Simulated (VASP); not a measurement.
Here is a VASP 6.6.1 calculation.

The input POSCAR:

```
Cu
1.0
    0.0000000000      1.8075000000      1.8075000000
    1.8075000000      0.0000000000      1.8075000000
    1.8075000000      1.8075000000      0.0000000000
Cu
1
Direct
    0.0000000000      0.0000000000      0.0000000000
```

Contents of INCAR.step1:

```
SYSTEM = Cu
PREC = Accurate ; ENCUT = 520
EDIFF = 1E-5 ; ISMEAR = -1
SIGMA = 0.05 ; LREAL = .FALSE.
LASPH = .TRUE. ; NELM = 60
ALGO = Normal ; ISIF = 2
LWAVE = .TRUE. ; LCHARG = .FALSE.
NBANDS = 12 ; GGA = PE
```

Contents of INCAR.step2:

```
SYSTEM = Cu
PREC = Accurate ; ENCUT = 520
EDIFF = 1E-6 ; ISMEAR = -1
SIGMA = 0.05 ; LREAL = .FALSE.
LASPH = .TRUE. ; NELM = 60
ALGO = Normal ; ISIF = 2
LWAVE = .FALSE. ; LCHARG = .FALSE.
GGA = PE ; LHFCALC = .TRUE.
AEXX = 1.0 ; ALDAC = 0.0
AGGAC = 0.0 ; PRECFOCK = Normal
NBANDS = 12 ; ISTART = 1
```

The input KPOINTS:

```
regular mesh
0
G
  7 7 7
  0 0 0
```

Potentials or basis: VASP PAW PBE potentials, release 64 (Cu).

The run is started by

```bash
$ cat potpaw_PBE.64/Cu/POTCAR > POTCAR
$ cp INCAR.step1 INCAR
$ mpirun -np 1 vasp_std > vasp.out
$ cp INCAR.step2 INCAR
$ mpirun -np 1 vasp_std > vasp.out
```

Problem. What does it give for the band gap on the k mesh?

Solution. Zero (an odd number of electrons rules out a gap without spin polarisation).

Problem. Estimate the pressure.

Solution. 23.1 GPa.

Caveat: the k points lie up to 0.43 Å⁻¹ apart, too coarse for converged energies and pressures of a metal; the PAW data sets were made with another functional, which shifts forces and pressure a little.

Timing: the HF single point behind this took 18 min on one MPI rank of AMD EPYC 7R13 (Zen 3). The host was shared, so the time is rough.
